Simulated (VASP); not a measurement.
# Hf2H5 (P-3m1) in VASP: notebook

The runs below take Hf2H5 through single point, with PBE.

All numbers are computed with VASP 6.6.1; they aren't measurements. Logs are shortened: lines on timing, memory, paths and dates and some standing lists are left out, and cuts for length are marked.

## 1. The cell of the first run

It takes space group P-3m1 (No. 164, trigonal). The conventional cell has a = 3.204 Å, b = 3.204 Å, c = 14.606 Å, α = 90.00°, β = 90.00°, γ = 120.00°. Hf (site symmetry 3m) has 8 H at 2.02 to 2.10 Å within 2.7 Å. Within 2.7 Å of Hf (site symmetry 3m) lie 8 H at 2.01 to 2.59 Å. H (site symmetry 3m) has 1 H at 0.77 Å within 1.0 Å. H (site symmetry 3m) has 4 Hf at 2.02 to 2.10 Å and 6 H at 2.25 to 2.47 Å within 2.7 Å. H (site symmetry 3m) has 4 Hf at 2.03 to 2.05 Å and 6 H at 2.24 to 2.47 Å within 2.7 Å. Within 2.7 Å of H (site symmetry 3m) lie 4 Hf at 2.01 to 2.10 Å and 6 H at 2.24 to 2.49 Å. H (site symmetry 3m) has 3 Hf at 2.05 Å and 6 H at 2.49 to 2.51 Å within 2.7 Å.

## 2. Single point, PBE (9.27 Å³/atom)

File INCAR:

```
SYSTEM = Hf2H5
PREC     = Accurate       ! precision mode
ENCUT    = 520            ! plane-wave cutoff, eV
EDIFF    = 1E-6           ! SCF threshold, eV
ISMEAR   = 0              ! smearing method
SIGMA    = 0.1            ! smearing width, eV
LREAL    = .False.        ! projectors in reciprocal space
LASPH    = .True.         ! aspherical terms in the spheres
NELM     = 60             ! most SCF steps
ALGO     = Normal         ! electronic algorithm
ISIF     = 2              ! what is computed and relaxed
LWAVE    = .False.        ! write WAVECAR
LCHARG   = .True.         ! write CHGCAR
GGA      = PE             ! functional
LELF     = .True.         ! ELF
LVHAR    = .True.       
NBANDS   = 38             ! bands
```

File KPOINTS:

```
Automatic mesh
0
Gamma
  12 12 2
  0 0 0
```

File POSCAR:

```
Hf2H5
1.0
    3.2036247019      0.0000000000      0.0000000000
   -1.6018123509      2.7744203760      0.0000000000
    0.0000000000      0.0000000000     14.6061813647
Hf H
4 10
Direct
    0.3333333333      0.6666666667      0.5993723759
    0.0000000000      0.0000000000      0.7966768301
    0.6666666667      0.3333333333      0.4006276241
    0.0000000000      0.0000000000      0.2033231699
    0.0000000000      0.0000000000      0.0262844338
    0.0000000000      0.0000000000      0.9737155662
    0.6666666667      0.3333333333      0.5440892442
    0.0000000000      0.0000000000      0.6565675032
    0.3333333333      0.6666666667      0.7430316453
    0.6666666667      0.3333333333      0.8573437652
    0.3333333333      0.6666666667      0.4559107558
    0.0000000000      0.0000000000      0.3434324968
    0.6666666667      0.3333333333      0.2569683547
    0.3333333333      0.6666666667      0.1426562348
```

Potentials or basis: VASP PAW PBE potentials, release 64 (Hf_pv, H).

On the command line:

```
$ cat potpaw_PBE.64/Hf_pv/POTCAR potpaw_PBE.64/H/POTCAR > POTCAR
$ mpirun -np 1 vasp_std > vasp.out
```

OUTCAR:

```text
SYSTEM = Hf2H5
   PREC = Accurate
   ENCUT = 520
   EDIFF = 1E-6
   ISMEAR = 0
   LREAL = .False.
   LASPH = .True.
   NELM = 60
   ISIF = 2
   GGA = PE

 ion  position               nearest neighbor table
   1  0.333  0.667  0.599-   7 2.02   7 2.02   7 2.02   8 2.03   8 2.03   8 2.03  11 2.10   9 2.10
                             2 3.42   2 3.42   2 3.42   3 3.44   3 3.44   3 3.44
   2  0.000  0.000  0.797-   9 2.01   9 2.01   9 2.01   8 2.05  10 2.05  10 2.05  10 2.05   1 3.42
                             1 3.42   1 3.42
   3  0.667  0.333  0.401-  11 2.02  11 2.02  11 2.02  12 2.03  12 2.03  12 2.03   7 2.10  13 2.10
                             4 3.42   4 3.42   4 3.42   1 3.44   1 3.44   1 3.44
   4  0.000  0.000  0.203-  13 2.01  13 2.01  13 2.01  12 2.05  14 2.05  14 2.05  14 2.05   3 3.42
                             3 3.42   3 3.42
   5  0.000  0.000  0.026-   6 0.77
   6  0.000  0.000  0.974-   5 0.77
   7  0.667  0.333  0.544-   1 2.02   1 2.02   1 2.02   3 2.10
   8  0.000  0.000  0.657-   1 2.03   1 2.03   1 2.03   2 2.05
   9  0.333  0.667  0.743-   2 2.01   2 2.01   2 2.01   1 2.10
  10  0.667  0.333  0.857-   2 2.05   2 2.05   2 2.05
  11  0.333  0.667  0.456-   3 2.02   3 2.02   3 2.02   1 2.10
  12  0.000  0.000  0.343-   3 2.03   3 2.03   3 2.03   4 2.05
  13  0.667  0.333  0.257-   4 2.01   4 2.01   4 2.01   3 2.10
  14  0.333  0.667  0.143-   4 2.05   4 2.05   4 2.05

  LATTYP: Found a hexagonal cell.
 ALAT       =     3.2036247019
 C/A-ratio  =     4.5592673062

  Lattice vectors:

 A1 = (   3.2036247019,   0.0000000000,   0.0000000000)
 A2 = (  -1.6018123509,   2.7744203760,   0.0000000000)
 A3 = (   0.0000000000,   0.0000000000,  14.6061813647)

Analysis of symmetry for initial positions (statically):
=====================================================================
 Subroutine PRICEL returns:
 Original cell was already a primitive cell.

 Routine SETGRP: Setting up the symmetry group for a
 hexagonal supercell.

 Subroutine GETGRP returns: Found 12 space group operations
 (whereof 12 operations were pure point group operations)
 out of a pool of 24 trial point group operations.

The static configuration has the point symmetry D_3d.

Analysis of symmetry for dynamics (positions and initial velocities):
=====================================================================
 Subroutine PRICEL returns:
 Original cell was already a primitive cell.

 Routine SETGRP: Setting up the symmetry group for a
 hexagonal supercell.

 Subroutine GETGRP returns: Found 12 space group operations
 (whereof 12 operations were pure point group operations)
 out of a pool of 24 trial point group operations.

The dynamic configuration has the point symmetry D_3d.

 Subroutine INISYM returns: Found 12 space group operations
 (whereof 12 operations are pure point group operations),
 and found     1 'primitive' translations

----------------------------------------------------------------------------------------

                                     Primitive cell

  volume of cell :     129.8227

  direct lattice vectors                    reciprocal lattice vectors
     3.203624702  0.000000000  0.000000000     0.312146426  0.180217823  0.000000000
    -1.601812351  2.774420376  0.000000000     0.000000000  0.360435646  0.000000000
     0.000000000  0.000000000 14.606181365     0.000000000  0.000000000  0.068464164

  length of vectors
     3.203624702  3.203624702 14.606181365     0.360435646  0.360435646  0.068464164

  position of ions in fractional coordinates (direct lattice)
     0.333333333  0.666666667  0.599372376
     0.000000000  0.000000000  0.796676830
     0.666666667  0.333333333  0.400627624
     0.000000000  0.000000000  0.203323170
     0.000000000  0.000000000  0.026284434
     0.000000000  0.000000000  0.973715566
     0.666666667  0.333333333  0.544089244
     0.000000000  0.000000000  0.656567503
     0.333333333  0.666666667  0.743031645
     0.666666667  0.333333333  0.857343765
     0.333333333  0.666666667  0.455910756
     0.000000000  0.000000000  0.343432497
     0.666666667  0.333333333  0.256968355
     0.333333333  0.666666667  0.142656235

  ion indices of the primitive-cell ions
   primitive index   ion index
                 1           1
                 2           2
                 3           3
                 4           4
                 5           5
                 6           6
                 7           7
                 8           8
                 9           9
                10          10
                11          11
                12          12
                13          13
                14          14

----------------------------------------------------------------------------------------

 KPOINTS: Automatic mesh

Automatic generation of k-mesh.
 Grid dimensions read from file:
 generate k-points for:   12   12    2

 Generating k-lattice:

  Cartesian coordinates                     Fractional coordinates (reciprocal lattice)
     0.026012202  0.015018152  0.000000000     0.083333333  0.000000000  0.000000000
     0.000000000  0.030036304  0.000000000     0.000000000  0.083333333  0.000000000
     0.000000000  0.000000000  0.034232082     0.000000000  0.000000000  0.500000000

  Length of vectors
     0.030036304  0.030036304  0.034232082

  Shift w.r.t. Gamma in fractional coordinates (k-lattice)
     0.000000000  0.000000000  0.000000000

 Subroutine IBZKPT returns following result:
 ===========================================

 Found     38 irreducible k-points:

 Following reciprocal coordinates:
            Coordinates               Weight
  0.000000  0.000000  0.000000      1.000000
  0.083333  0.000000  0.000000      6.000000
  0.166667  0.000000  0.000000      6.000000
  0.250000 -0.000000  0.000000      6.000000
  0.333333 -0.000000  0.000000      6.000000
  0.416667  0.000000  0.000000      6.000000
[... 16 lines left out ...]
  0.250000 -0.000000  0.500000      6.000000
  0.333333 -0.000000  0.500000      6.000000
 [... further k-points ...]
   k-points           NKPTS =     38   k-points in BZ     NKDIM =     38   number of bands    NBANDS=     38
   number of dos      NEDOS =    301   number of ions     NIONS =     14
   total plane-waves  NPLWV =  64512
   dimension x,y,z NGX =    24 NGY =   24 NGZ =  112
   dimension x,y,z NGXF=    48 NGYF=   48 NGZF=  224
   ions per type =               4  10
   NGX,Y,Z   is equivalent  to a cutoff of  12.45, 12.45, 12.75 a.u.
   NGXF,Y,Z  is equivalent  to a cutoff of  24.91, 24.91, 25.50 a.u.
 SYSTEM =  Hf2H5
   PREC   = accura    normal or accurate (medium, high low for compatibility)
   ISTART =      0    job   : 0-new  1-cont  2-samecut
   ICHARG =      2    charge: 1-file 2-atom 10-const
   ISPIN  =      1    spin polarized calculation?
   LNONCOLLINEAR =      F non collinear calculations
   LSORBIT =      F    spin-orbit coupling
   LASPH  =      T    aspherical Exc in radial PAW
   ENCUT  =  520.0 eV  38.22 Ry    6.18 a.u.   5.96  5.96 27.16*2*pi/ulx,y,z
   NELM   =     60;   NELMIN=  2; NELMDL= -5     # of ELM steps
   EDIFF  = 0.1E-05   stopping-criterion for ELM
   LREAL  =      F    real-space projection
   EDIFFG = 0.1E-04   stopping-criterion for IOM
   NSW    =      0    number of steps for IOM
   IBRION =     -1    ionic relax: 0-MD 1-quasi-New 2-CG
   NFREE  =      0    steps in history (QN), initial steepest desc. (CG)
   ISIF   =      2    stress and relaxation
   ISYM   =      2    0-nonsym 1-usesym 2-fastsym
   POTIM  = 0.5000    time-step for ionic-motion
   TEBEG  =    0.0;   TEEND  =   0.0 temperature during run
   PSTRESS=    0.0 pullay stress
   NELECT =      50.0000    total number of electrons
   NUPDOWN=      -1.0000    fix difference up-down
   EMIN   =  10.00;   EMAX   =-10.00  energy-range for DOS
   EFERMI =   0.00;   METHOD = LEGACY
   ISMEAR =     0;   SIGMA  =   0.10  broadening in eV -4-tet -1-fermi 0-gaus
   EFERMI_NEDOS =   21; number of points for ismear=-14 and -15
   IALGO  =     38    algorithm
   IMIX   =      4    mixing-type and parameters
     AMIX     =   0.40;   BMIX     =  1.00
     AMIX_MAG =   1.60;   BMIX_MAG =  1.00
  volume/ion in A,a.u.               =       9.27        62.58
  Fermi-wavevector in a.u.,A,eV,Ry     =   1.191099  2.250851 19.302824  1.418718
  Thomas-Fermi vector in A             =   2.327169
   LORBIT       =      0    0 simple, 1 ext, 2 COOP (PROOUT), +10 PAW based schemes
   GGA     = PE    functional components
   LHFCALC =     F    Hartree Fock is set to
   AEXX    =    0.0000 exact exchange contribution
   IVDW    =     0    specifies the selected vdW correction
   LEPSILON=     F    determine dielectric tensor
   LRPA    =     F    only Hartree local field effects (RPA)
 non-spin polarized calculation
 Gauss-broadening in eV      SIGMA  =   0.10
  energy-cutoff  :      520.00
  volume of cell :      129.82
 maximum number of plane-waves:      3534
 NGX is ok and might be reduce to    24
   NGX = 11   NGY = 11   NGZ = 55

 number of electron      50.0000008 magnetization

 Free energy of the ion-electron system (eV)
  ---------------------------------------------------
  ext. energy  EPLUGINS =         0.00000000
  ---------------------------------------------------
  free energy    TOTEN  =       -77.92148408 eV

  energy without entropy =      -77.90657561  energy(sigma->0) =      -77.91402985

 E-fermi :   3.7539     XC(G=0): -10.3469

 val. band max:        3.7508299023   @ k =   0.3333   0.1667   0.5000
 cond. band min:       3.7941141920   @ k =   0.1667   0.0000   0.5000
 fundamental gap:      0.0432842897
 Fermi energy:         3.7539305315

 k-point     1 :       0.0000    0.0000    0.0000
  band No.  band energies     occupation
      1     -27.6267      2.00000
      2     -27.5032      2.00000
      3     -27.3451      2.00000
      4     -27.2302      2.00000
      5     -27.0336      2.00000
      6     -27.0336      2.00000
[... 29 lines left out ...]
     36       7.4279      0.00000
     37       7.4279      0.00000

 k-point     2 :       0.0833    0.0000    0.0000
  band No.  band energies     occupation
      1     -27.6144      2.00000
      2     -27.4957      2.00000
      3     -27.3431      2.00000
      4     -27.2302      2.00000
      5     -27.0764      2.00000
      6     -27.0548      2.00000
[... 29 lines left out ...]
     36       7.4360      0.00000
     37       7.4476      0.00000
[... 838 lines left out ...]
     36       7.4111      0.00000
     37       7.8183      0.00000

 k-point    24 :       0.3333   -0.0000    0.5000
  band No.  band energies     occupation
      1     -27.5521      2.00000
      2     -27.5349      2.00000
      3     -27.4658      2.00000
      4     -27.3867      2.00000
      5     -27.3229      2.00000
      6     -27.3170      2.00000
[... 29 lines left out ...]
     36       7.7081      0.00000
     37       7.8392      0.00000

 [... further k-points ...]

 [bands above 37 left out]

------------------------ aborting loop because EDIFF is reached ----------------------------------------

  FORCE on cell =-STRESS in cart. coord.  units (eV):
  Direction    XX          YY          ZZ          XY          YZ          ZX
  --------------------------------------------------------------------------------------
  -------------------------------------------------------------------------------------
  Total        0.7054068      0.7054068      0.6937239      0.0000000      0.0000000      0.0000000
  in kB        8.7056186      8.7056186      8.5614362      0.0000000      0.0000000      0.0000000
  external PRESSURE =       8.6575578 kB  Pullay stress =       0.0000000 kB

 VOLUME and BASIS-vectors are now :
 -----------------------------------------------------------------------------
  energy-cutoff  :      520.00
  volume of cell :      129.82
      direct lattice vectors                 reciprocal lattice vectors
     3.203624702  0.000000000  0.000000000     0.312146426  0.180217823  0.000000000
    -1.601812351  2.774420376  0.000000000     0.000000000  0.360435646  0.000000000
     0.000000000  0.000000000 14.606181365     0.000000000  0.000000000  0.068464164

 POSITION                                       TOTAL-FORCE (eV/Angst)
 -----------------------------------------------------------------------------------
     -0.00000      1.84961      8.75454         0.000000     -0.000000      0.001789
      0.00000      0.00000     11.63641        -0.000000     -0.000000     -0.025120
      1.60181      0.92481      5.85164        -0.000000      0.000000     -0.001789
      0.00000      0.00000      2.96978        -0.000000     -0.000000      0.025120
      0.00000      0.00000      0.38392        -0.000000      0.000000     -0.010696
      0.00000      0.00000     14.22227        -0.000000     -0.000000      0.010696
      1.60181      0.92481      7.94707        -0.000000     -0.000000      0.005262
      0.00000      0.00000      9.58994        -0.000000      0.000000      0.003176
     -0.00000      1.84961     10.85285        -0.000000     -0.000000      0.007142
      1.60181      0.92481     12.52252         0.000000      0.000000     -0.015870
     -0.00000      1.84961      6.65912         0.000000      0.000000     -0.005262
      0.00000      0.00000      5.01624        -0.000000      0.000000     -0.003176
      1.60181      0.92481      3.75333         0.000000      0.000000     -0.007142
     -0.00000      1.84961      2.08366        -0.000000     -0.000000      0.015870
 -----------------------------------------------------------------------------------
    total drift:                                0.000000     -0.000000     -0.000000

  FREE ENERGIE OF THE ION-ELECTRON SYSTEM (eV)
  ---------------------------------------------------
  free  energy   TOTEN  =       -77.9214840814 eV

  energy  without entropy=      -77.9065756146  energy(sigma->0) =      -77.91402985
```

Run time: 3 min. Hardware: 1 thread of AMD EPYC 9R45 (Zen 5), shared host; peak memory 0.28 GiB.

What came out:

- Free energy: -77.9215 eV
- Pressure: 0.9 GPa
- Largest force: 0.025 eV/Å
- Band gap on the k mesh: zero (bands 25 and 26 overlap by 0.74 eV)

Forces in eV/Å, atoms in the order of the input:
```
Hf   0.000  0.000  0.002
Hf   0.000  0.000 -0.025
Hf   0.000  0.000 -0.002
Hf   0.000  0.000  0.025
H    0.000  0.000 -0.011
H    0.000  0.000  0.011
H    0.000  0.000  0.005
H    0.000  0.000  0.003
H    0.000  0.000  0.007
H    0.000  0.000 -0.016
H    0.000  0.000 -0.005
H    0.000  0.000 -0.003
H    0.000  0.000 -0.007
H    0.000  0.000  0.016
```

Levels at points of the mesh, in eV from the Fermi level:
| k point | band 21 | band 22 | band 23 | band 24 | band 25 | band 26 | band 27 | band 28 | band 29 | band 30 |
| --- | --- | --- | --- | --- | --- | --- | --- | --- | --- | --- |
| (0.00, 0.00, 0.00) | -2.93 | -0.26 | 0.33 | 0.33 | 0.33 | 0.33 | 0.72 | 0.72 | 0.74 | 0.74 |
| (0.50, 0.00, 0.00) | -4.47 | -3.47 | -2.61 | -1.55 | -0.93 | 0.70 | 1.31 | 1.51 | 2.69 | 2.84 |
| (0.00, 0.00, 0.50) | -2.26 | -0.97 | 0.33 | 0.33 | 0.33 | 0.33 | 0.72 | 0.72 | 0.74 | 0.74 |
| (0.50, 0.00, 0.50) | -4.39 | -3.50 | -2.57 | -1.61 | -0.89 | 0.70 | 1.31 | 1.50 | 2.71 | 2.87 |

Caveat: spin-orbit coupling is left out, which moves the levels of the heavy elements.

## 3. Single point, PBE

This run uses another cell than the first one, of 10.54 Å³/atom.

File INCAR:

```
SYSTEM = Hf2H5
  PREC = Accurate
  ENCUT = 520
  EDIFF = 1E-6
  ISMEAR = 0
  SIGMA = 0.1
  LREAL = .FALSE.
  LASPH = .TRUE.
  NELM = 100
  ALGO = Normal
  ISIF = 2
  LWAVE = .FALSE.
  LCHARG = .TRUE.
  GGA = PE
  LELF = .TRUE.
  LVHAR = .TRUE.
  NBANDS = 38
```

File KPOINTS:

```
regular mesh
0
G
  12 12 2
  0 0 0
```

File POSCAR:

```
Hf2H5
1.0
    3.2088530098      0.0000000000      0.0000000000
   -1.6044265049      2.7789482235      0.0000000000
    0.0000000000      0.0000000000     16.5438901266
Hf H
4 10
Direct
    0.3333333333      0.6666666667      0.5880920436
    0.0000000000      0.0000000000      0.7632016448
    0.6666666667      0.3333333333      0.4119079564
    0.0000000000      0.0000000000      0.2367983552
    0.0000000000      0.0000000000      0.0227348770
    0.0000000000      0.0000000000      0.9772651230
    0.6666666667      0.3333333333      0.5387914733
    0.0000000000      0.0000000000      0.6398706599
    0.3333333333      0.6666666667      0.7160272299
    0.6666666667      0.3333333333      0.8196804314
    0.3333333333      0.6666666667      0.4612085267
    0.0000000000      0.0000000000      0.3601293401
    0.6666666667      0.3333333333      0.2839727701
    0.3333333333      0.6666666667      0.1803195686
```

Potentials or basis: VASP PAW PBE potentials, release 64 (Hf_pv, H).

On the command line:

```
$ cat potpaw_PBE.64/Hf_pv/POTCAR potpaw_PBE.64/H/POTCAR > POTCAR
$ mpirun -np 1 vasp_std > vasp.out
```

Wall time 3.1 min (1 thread of AMD EPYC 9R45 (Zen 5), shared host); peak memory 0.31 GiB.

Results (log left out):

```yaml
Free_energy: -77.9591 eV
Pressure: -0.6 GPa
Largest_force: 0.029 eV/Å
Band_gap_on_the_k_mesh: zero (bands 25 and 26 overlap by 0.69 eV)
```

Forces on the atoms (eV/Å):
```
Hf   0.000  0.000  0.009
Hf   0.000  0.000 -0.029
Hf   0.000  0.000 -0.009
Hf   0.000  0.000  0.029
H    0.000  0.000 -0.016
H    0.000  0.000  0.016
H    0.000  0.000  0.002
H    0.000  0.000 -0.001
H    0.000  0.000  0.003
H    0.000  0.000 -0.015
H    0.000  0.000 -0.002
H    0.000  0.000  0.001
H    0.000  0.000 -0.003
H    0.000  0.000  0.015
```

Levels at points of the mesh, in eV from the Fermi level:
| k point | band 23 | band 24 | band 25 | band 26 | band 27 | band 28 |
| --- | --- | --- | --- | --- | --- | --- |
| (0.00, 0.00, 0.00) | 0.35 | 0.35 | 0.35 | 0.35 | 0.73 | 0.73 |
| (0.50, 0.00, 0.00) | -2.57 | -1.57 | -0.91 | 0.71 | 1.51 | 1.95 |
| (0.00, 0.00, 0.50) | 0.35 | 0.35 | 0.35 | 0.35 | 0.73 | 0.73 |
| (0.50, 0.00, 0.50) | -2.57 | -1.58 | -0.91 | 0.71 | 1.51 | 1.94 |

Caveat: spin-orbit coupling is left out, which moves the levels of the heavy elements.
